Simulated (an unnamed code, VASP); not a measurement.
Two plane-wave programs on Yb

```
Yb
1.0
     0.00000    3.12716    1.96761
     3.12716    0.00000    1.96761
     3.12716    3.12716    0.00000
Yb
1
Direct
  0.00000 0.00000 0.00000
```

Alike in both runs: task single point; functional PBE; k mesh 16 × 16 × 16; occupations gaussian, width 0.15 eV; no spin polarisation.

|  | VASP | unnamed code |
| --- | --- | --- |
| version | VASP 6.6.1 | unnamed code |
| potentials or method | VASP PAW PBE potentials, release 64 (Yb) | scalar-relativistic, plane waves, PAW |
| plane-wave cutoff (eV) | 520 | 420 |
| valence electrons in the cell | 24 | 24 |

|  | VASP | unnamed code | unnamed code less VASP |
| --- | --- | --- | --- |
| gap on the k mesh at the Fermi level (eV) | none | none | - |
| pressure (GPa) | -1.8 | -1.6 | +0.25 |
| traceless stress, the component that is largest in VASP (GPa) | 0.85 | 0.85 | +0.001 |

A gap of «none» marks a metal or a gap that the smearing closes. With one functional, cell and mesh, what is left measures potentials, basis and numerics.

Spin-orbit coupling is off throughout.

How long it took:

|  | VASP | unnamed code |
| --- | --- | --- |
| wall time | not given | 7.3 s |
| run on | 1 core | 2 threads |
| processor | Intel Xeon 8259CL | Arm Neoverse V1 |
| launch command | `mpirun -np 1 vasp_std > vasp.out` | `dft run input.yaml --threads 2 --pin off --max-ram 5120MiB --backend cpu --events-out ev --progress --plain --runs-dir out` |

Each run was timed once on a host shared with other jobs, which can slow it. A run may also have computed things that aren't shown. The unnamed code was a development build. These times show the scale of the cost.
